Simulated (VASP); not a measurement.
# VN2 (I4/mcm) in VASP: notebook

Runs on VN2. Level: PBE. Tasks: single point.

Program: VASP 6.6.1. These are calculated values, not measurements. Logs are shortened: lines on timing, memory, paths and dates and some standing lists are left out, and cuts for length are marked.

### Step 1. The cell of the first run

It takes space group I4/mcm (No. 140, tetragonal). The conventional cell has a = 4.301 Å, b = 4.301 Å, c = 4.983 Å, α = 90.00°, β = 90.00°, γ = 90.00°. V (site symmetry 422) has 8 N at 2.13 Å and 2 V at 2.49 Å within 2.8 Å. N (site symmetry m2m) has 1 N at 1.40 Å within 1.9 Å.

### Step 2. Single point, PBE

Contents of INCAR:

```
SYSTEM = VN2
  ALGO = Normal
  EDIFF = 1E-6
  ENCUT = 520
  GGA = PE
  ISIF = 2
  ISMEAR = 0
  LASPH = .True.
  LCHARG = .False.
  LREAL = .False.
  LWAVE = .False.
  NBANDS = 32
  NELM = 80
  PREC = Accurate
  SIGMA = 0.1
```

Contents of KPOINTS:

```
k-points
0
Gamma
  12 12 12
  0 0 0
```

Contents of POSCAR:

```
VN2
1.0
   -2.1507500000      2.1507500000      2.4913500000
    2.1507500000     -2.1507500000      2.4913500000
    2.1507500000      2.1507500000     -2.4913500000
V N
2 4
Direct
    0.2500000000      0.2500000000      0.0000000000
    0.7500000000      0.7500000000      0.0000000000
    0.1151000000      0.6151000000      0.7302000000
    0.6151000000      0.8849000000      0.5000000000
    0.8849000000      0.3849000000      0.2698000000
    0.3849000000      0.1151000000      0.5000000000
```

Potentials or basis: VASP PAW PBE potentials, release 64 (V_sv, N).

Started as:

```
$ cat potpaw_PBE.64/V_sv/POTCAR potpaw_PBE.64/N/POTCAR > POTCAR
$ mpirun -np 1 vasp_std > vasp.out
```

OUTCAR:

```text
SYSTEM = VN2
   EDIFF = 1E-6
   ENCUT = 520
   GGA = PE
   ISIF = 2
   ISMEAR = 0
   LASPH = .True.
   LREAL = .False.
   NELM = 80
   PREC = Accurate

 ion  position               nearest neighbor table
   1  0.250  0.250  0.000-   5 2.13   3 2.13   4 2.13   6 2.13   6 2.13   3 2.13   4 2.13   5 2.13
                             2 2.49   2 2.49
   2  0.750  0.750  0.000-   5 2.13   3 2.13   4 2.13   6 2.13   4 2.13   6 2.13   3 2.13   5 2.13
                             1 2.49   1 2.49
   3  0.115  0.615  0.730-   5 1.40   1 2.13   1 2.13   2 2.13   2 2.13
   4  0.615  0.885  0.500-   6 1.40   2 2.13   1 2.13   2 2.13   1 2.13
   5  0.885  0.385  0.270-   3 1.40   2 2.13   1 2.13   2 2.13   1 2.13
   6  0.385  0.115  0.500-   4 1.40   1 2.13   2 2.13   1 2.13   2 2.13

  LATTYP: Found a body centered tetragonal cell.
 ALAT       =     4.3015000000
 C/A-ratio  =     1.1583633616

  Lattice vectors:

 A1 = (  -2.1507500000,   2.1507500000,   2.4913500000)
 A2 = (   2.1507500000,  -2.1507500000,   2.4913500000)
 A3 = (   2.1507500000,   2.1507500000,  -2.4913500000)

Analysis of symmetry for initial positions (statically):
=====================================================================
 Subroutine PRICEL returns:
 Original cell was already a primitive cell.

 Routine SETGRP: Setting up the symmetry group for a
 body centered tetragonal supercell.

 Subroutine GETGRP returns: Found 16 space group operations
 (whereof  8 operations were pure point group operations)
 out of a pool of 16 trial point group operations.

The static configuration has the point symmetry C_4h.
 The point group associated with its full space group is D_4h.

Analysis of symmetry for dynamics (positions and initial velocities):
=====================================================================
 Subroutine PRICEL returns:
 Original cell was already a primitive cell.

 Routine SETGRP: Setting up the symmetry group for a
 body centered tetragonal supercell.

 Subroutine GETGRP returns: Found 16 space group operations
 (whereof  8 operations were pure point group operations)
 out of a pool of 16 trial point group operations.

The dynamic configuration has the point symmetry C_4h.
 The point group associated with its full space group is D_4h.

 Subroutine INISYM returns: Found 16 space group operations
 (whereof  8 operations are pure point group operations),
 and found     1 'primitive' translations

----------------------------------------------------------------------------------------

                                     Primitive cell

  volume of cell :      46.0972

  direct lattice vectors                    reciprocal lattice vectors
    -2.150750000  2.150750000  2.491350000     0.000000000  0.232477043  0.200694403
     2.150750000 -2.150750000  2.491350000     0.232477043  0.000000000  0.200694403
     2.150750000  2.150750000 -2.491350000     0.232477043  0.232477043  0.000000000

  length of vectors
     3.931701406  3.931701406  3.931701406     0.307121830  0.307121830  0.328772187

  position of ions in fractional coordinates (direct lattice)
     0.250000000  0.250000000  0.000000000
     0.750000000  0.750000000  0.000000000
     0.115100000  0.615100000  0.730200000
     0.615100000  0.884900000  0.500000000
     0.884900000  0.384900000  0.269800000
     0.384900000  0.115100000  0.500000000

  ion indices of the primitive-cell ions
   primitive index   ion index
                 1           1
                 2           2
                 3           3
                 4           4
                 5           5
                 6           6

----------------------------------------------------------------------------------------

 KPOINTS: k-points

Automatic generation of k-mesh.
 Grid dimensions read from file:
 generate k-points for:   12   12   12

 Generating k-lattice:

  Cartesian coordinates                     Fractional coordinates (reciprocal lattice)
     0.000000000  0.019373087  0.016724534     0.083333333  0.000000000  0.000000000
     0.019373087  0.000000000  0.016724534     0.000000000  0.083333333  0.000000000
     0.019373087  0.019373087  0.000000000     0.000000000  0.000000000  0.083333333

  Length of vectors
     0.025593486  0.025593486  0.027397682

  Shift w.r.t. Gamma in fractional coordinates (k-lattice)
     0.000000000  0.000000000  0.000000000

 Subroutine IBZKPT returns following result:
 ===========================================

 Found    163 irreducible k-points:

 Following reciprocal coordinates:
            Coordinates               Weight
  0.000000  0.000000  0.000000      1.000000
  0.083333 -0.000000  0.000000      8.000000
  0.166667 -0.000000  0.000000      8.000000
  0.250000  0.000000  0.000000      8.000000
  0.333333 -0.000000  0.000000      8.000000
  0.416667  0.000000 -0.000000      8.000000
[... 16 lines left out ...]
  0.500000  0.166667  0.000000     16.000000
 -0.416667  0.166667  0.000000     16.000000
 [... further k-points ...]
   k-points           NKPTS =    163   k-points in BZ     NKDIM =    163   number of bands    NBANDS=     32
   number of dos      NEDOS =    301   number of ions     NIONS =      6
   total plane-waves  NPLWV =  27000
   dimension x,y,z NGX =    30 NGY =   30 NGZ =   30
   dimension x,y,z NGXF=    60 NGYF=   60 NGZF=   60
   ions per type =               2   4
   NGX,Y,Z   is equivalent  to a cutoff of  12.69, 12.69, 12.69 a.u.
   NGXF,Y,Z  is equivalent  to a cutoff of  25.37, 25.37, 25.37 a.u.
 SYSTEM =  VN2
   PREC   = accura    normal or accurate (medium, high low for compatibility)
   ISTART =      0    job   : 0-new  1-cont  2-samecut
   ICHARG =      2    charge: 1-file 2-atom 10-const
   ISPIN  =      1    spin polarized calculation?
   LNONCOLLINEAR =      F non collinear calculations
   LSORBIT =      F    spin-orbit coupling
   LASPH  =      T    aspherical Exc in radial PAW
   ENCUT  =  520.0 eV  38.22 Ry    6.18 a.u.   7.31  7.31  7.31*2*pi/ulx,y,z
   NELM   =     80;   NELMIN=  2; NELMDL= -5     # of ELM steps
   EDIFF  = 0.1E-05   stopping-criterion for ELM
   LREAL  =      F    real-space projection
   EDIFFG = 0.1E-04   stopping-criterion for IOM
   NSW    =      0    number of steps for IOM
   IBRION =     -1    ionic relax: 0-MD 1-quasi-New 2-CG
   NFREE  =      0    steps in history (QN), initial steepest desc. (CG)
   ISIF   =      2    stress and relaxation
   ISYM   =      2    0-nonsym 1-usesym 2-fastsym
   POTIM  = 0.5000    time-step for ionic-motion
   TEBEG  =    0.0;   TEEND  =   0.0 temperature during run
   PSTRESS=    0.0 pullay stress
   NELECT =      46.0000    total number of electrons
   NUPDOWN=      -1.0000    fix difference up-down
   EMIN   =  10.00;   EMAX   =-10.00  energy-range for DOS
   EFERMI =   0.00;   METHOD = LEGACY
   ISMEAR =     0;   SIGMA  =   0.10  broadening in eV -4-tet -1-fermi 0-gaus
   EFERMI_NEDOS =   21; number of points for ismear=-14 and -15
   IALGO  =     38    algorithm
   IMIX   =      4    mixing-type and parameters
     AMIX     =   0.40;   BMIX     =  1.00
     AMIX_MAG =   1.60;   BMIX_MAG =  1.00
  volume/ion in A,a.u.               =       7.68        51.85
  Fermi-wavevector in a.u.,A,eV,Ry     =   1.635947  3.091492 36.413581  2.676323
  Thomas-Fermi vector in A             =   2.727335
   LORBIT       =      0    0 simple, 1 ext, 2 COOP (PROOUT), +10 PAW based schemes
   GGA     = PE    functional components
   LHFCALC =     F    Hartree Fock is set to
   AEXX    =    0.0000 exact exchange contribution
   IVDW    =     0    specifies the selected vdW correction
   LEPSILON=     F    determine dielectric tensor
   LRPA    =     F    only Hartree local field effects (RPA)
 non-spin polarized calculation
 Gauss-broadening in eV      SIGMA  =   0.10
  energy-cutoff  :      520.00
  volume of cell :       46.10
 maximum number of plane-waves:      1268
 NGX is ok and might be reduce to    30
   NGX = 15   NGY = 15   NGZ = 15

 number of electron      46.0000009 magnetization

 Free energy of the ion-electron system (eV)
  ---------------------------------------------------
  ext. energy  EPLUGINS =         0.00000000
  ---------------------------------------------------
  free energy    TOTEN  =       -53.34699631 eV

  energy without entropy =      -53.33383967  energy(sigma->0) =      -53.34041799

 E-fermi :  11.4537     XC(G=0): -13.6654

 val. band max:       11.4529214127   @ k =   0.5000   0.5000   0.0000
 cond. band min:      11.4553454088   @ k =  -0.2500  -0.4167   0.2500
 fundamental gap:      0.0024239961
 Fermi energy:        11.4536818344

 k-point     1 :       0.0000    0.0000    0.0000
  band No.  band energies     occupation
      1     -54.1698      2.00000
      2     -54.0085      2.00000
      3     -28.2524      2.00000
      4     -28.0230      2.00000
      5     -28.0230      2.00000
      6     -28.0129      2.00000
[... 24 lines left out ...]
     31      13.6911      0.00000
     32      15.8848      0.00000

 k-point     2 :       0.0833   -0.0000    0.0000
  band No.  band energies     occupation
      1     -54.1670      2.00000
      2     -54.0112      2.00000
      3     -28.2391      2.00000
      4     -28.0236      2.00000
      5     -28.0233      2.00000
      6     -28.0142      2.00000
[... 24 lines left out ...]
     31      13.8152      0.00000
     32      15.7777      0.00000

 k-point     3 :       0.1667   -0.0000    0.0000
  band No.  band energies     occupation
      1     -54.1588      2.00000
      2     -54.0192      2.00000
      3     -28.1999      2.00000
      4     -28.0254      2.00000
      5     -28.0243      2.00000
      6     -28.0178      2.00000
[... 24 lines left out ...]
     31      14.0883      0.00000
     32      15.4718      0.00000

 k-point     4 :       0.2500    0.0000    0.0000
  band No.  band energies     occupation
      1     -54.1459      2.00000
      2     -54.0319      2.00000
      3     -28.1371      2.00000
      4     -28.0276      2.00000
      5     -28.0256      2.00000
      6     -28.0226      2.00000
[... 654 lines left out ...]
     31      14.2274      0.00000
     32      15.0741      0.00000

 k-point    23 :       0.5000    0.1667    0.0000
  band No.  band energies     occupation
      1     -54.1218      2.00000
      2     -54.0551      2.00000
      3     -28.1129      2.00000
      4     -28.0709      2.00000
      5     -28.0379      2.00000
      6     -28.0142      2.00000
[... 24 lines left out ...]
     31      14.2989      0.00000
     32      15.1441      0.00000

 k-point    24 :      -0.4167    0.1667    0.0000
  band No.  band energies     occupation
      1     -54.1388      2.00000
      2     -54.0382      2.00000
      3     -28.1531      2.00000
      4     -28.1089      2.00000
      5     -28.0370      2.00000
      6     -28.0111      2.00000
[... 24 lines left out ...]
     31      14.4372      0.00000
     32      15.1252      0.00000

 [... further k-points ...]
[... 5 lines left out ...]
  --------------------------------------------------------------------------------------
  -------------------------------------------------------------------------------------
  Total        0.0639768      0.0639768     -0.3705531      0.0000000      0.0000000      0.0000000
  in kB        2.2236079      2.2236079    -12.8791289      0.0000000      0.0000000      0.0000000
  external PRESSURE =      -2.8106377 kB  Pullay stress =       0.0000000 kB

 VOLUME and BASIS-vectors are now :
 -----------------------------------------------------------------------------
  energy-cutoff  :      520.00
  volume of cell :       46.10
      direct lattice vectors                 reciprocal lattice vectors
    -2.150750000  2.150750000  2.491350000     0.000000000  0.232477043  0.200694403
     2.150750000 -2.150750000  2.491350000     0.232477043  0.000000000  0.200694403
     2.150750000  2.150750000 -2.491350000     0.232477043  0.232477043  0.000000000

 POSITION                                       TOTAL-FORCE (eV/Angst)
 -----------------------------------------------------------------------------------
      0.00000      0.00000      1.24568         0.000000     -0.000000      0.000000
      0.00000      0.00000      3.73703         0.000000     -0.000000      0.000000
      2.64585      0.49510      0.00000        -0.260892     -0.260892     -0.000000
      1.65565      0.49510      2.49135         0.260892     -0.260892      0.000000
     -0.49510      1.65565      2.49135         0.260892      0.260892      0.000000
      0.49510      1.65565      0.00000        -0.260892      0.260892      0.000000
 -----------------------------------------------------------------------------------
    total drift:                                0.000000      0.000000     -0.000000

  FREE ENERGIE OF THE ION-ELECTRON SYSTEM (eV)
  ---------------------------------------------------
  free  energy   TOTEN  =       -53.3469963115 eV

  energy  without entropy=      -53.3338396731  energy(sigma->0) =      -53.34041799
```

It took 2.9 min on 1 thread of Intel Xeon Platinum 8559C (Emerald Rapids), shared host; peak memory 0.3 GiB.

What came out:

```yaml
Free_energy: -53.3470 eV
Pressure: -0.3 GPa
Largest_force: 0.369 eV/Å
Band_gap_on_the_k_mesh: zero (bands 23 and 24 overlap by 0.38 eV)
```

Forces on the atoms (eV/Å):
```
V    0.000  0.000  0.000
V    0.000  0.000  0.000
N   -0.261 -0.261  0.000
N    0.261 -0.261  0.000
N    0.261  0.261  0.000
N   -0.261  0.261  0.000
```

Stress tensor (GPa, compression positive):
```
 0.22  0.00  0.00
 0.00  0.22  0.00
 0.00  0.00 -1.29
```

Levels at points of the mesh, in eV from the Fermi level:
```tsv
k point	band 20	band 21	band 22	band 23	band 24	band 25	band 26	band 27
(0.00, 0.00, 0.00)	-2.90	-2.65	-2.62	-2.62	0.75	0.92	0.92	1.33
(0.50, 0.00, 0.00)	-3.38	-3.17	-3.17	0.16	0.16	0.73	0.73	1.05
(0.50, 0.50, 0.00)	-4.61	-2.78	-2.57	-1.38	0.00	0.80	1.10	1.83
(0.50, 0.50, 0.50)	-2.14	-2.14	-0.28	-0.17	-0.08	-0.08	0.02	1.93
```

Caveat: the run has no spin polarisation. With open d or f shells a metallic result of PBE can be an artefact of self-interaction; +U or a hybrid may open a gap.

[end of part 1 of 2]
